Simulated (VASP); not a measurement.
Runs of VASP 6.6.1 on GaN. The structure is that of space group Cm (No. 8), or close to it. The cells are those of the table. 

```tsv
cell	gap on the mesh (eV)	pressure (GPa)	largest force (eV/Å)
a = 3.216, b = 3.216, c = 8.356 Å, angles 73.2, 73.2, 60.0°, 6 atoms	0.64	-1.3	0.56
a = 3.216, b = 3.216, c = 7.933 Å, angles 84.2, 84.2, 60.0°, 6 atoms	0.81	-0.5	1.36
a = 3.216, b = 3.216, c = 8.213 Å, angles 75.8, 75.8, 60.0°, 6 atoms	(c)	(b)	(d)
a = 3.216, b = 3.216, c = 8.000 Å, angles 81.3, 81.3, 60.0°, 6 atoms	0.34	0.1	(a)
a = 3.216, b = 3.216, c = 8.522 Å, angles 70.7, 70.7, 60.0°, 6 atoms	0.89	-2.2	0.52
```

Alike in all rows: task single point; level PBE; potentials or basis VASP PAW PBE potentials, release 64 (Ga_d, N); no spin polarisation; k mesh 10 × 10 × 4; cutoff (eV) 520; smearing gaussian 0.05 eV.

Problem. Fill in the values left out.

Solution. (a) 1.08; (b) 0.0; (c) 0.31; (d) 0.73.

Caveats: forces of over 1 eV/Å act on the atoms, so gaps and moduli don't describe the material at rest (some runs).

A k mesh can miss the band edges, and the runs leave out spin-orbit coupling on Ga.

Time and hardware: 5 timed runs behind this (PBE single point; inputs of 6 atoms) took 4.1 to 5.5 min of wall time each (median 4.6 min), on one MPI rank of Intel Xeon 6975P-C (Granite Rapids) or Intel Xeon Platinum 8488C (Sapphire Rapids). Launch command: `mpirun -np 1 vasp_std > vasp.out`. The hosts were shared with other jobs.
